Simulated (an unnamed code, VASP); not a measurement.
## One calculation of NbSi, two programs

```
Nb Si
1.0
    -0.03860    2.55435    2.55435
     2.55435   -0.03860    2.55435
     2.55435    2.55435   -0.03860
Nb Si
1 1
Cartesian
  0.0000 0.0000 0.0000
  2.5350 2.5350 2.5350
```

Change from the starting cell: equal xy, yz and zx shear strains of -1.5 %, crystal datasets.

Alike in both runs: task electric field gradients; functional PBE; k mesh 14 × 14 × 14; occupations fermi-dirac, width 0.05 eV; no spin polarisation.

|  | VASP | unnamed code |
| --- | --- | --- |
| version | VASP 6.6.1 | unnamed code |
| potentials or method | VASP PAW PBE potentials, release 64 (Nb_sv, Si), cutoff 520 eV | all-electron PAW with datasets made for the crystal, scalar-relativistic |

```csv
,VASP,unnamed code,unnamed code less VASP
pressure (GPa),-0.1,0.0,+0.15
"traceless stress, the component that is largest in VASP (GPa)",0.45,0.45,+0.001
size of Vzz on the site where it differs most (V/Å²),2.4,2.0,-0.37
```

The unnamed code ran all-electron here, and VASP with PAW potentials.
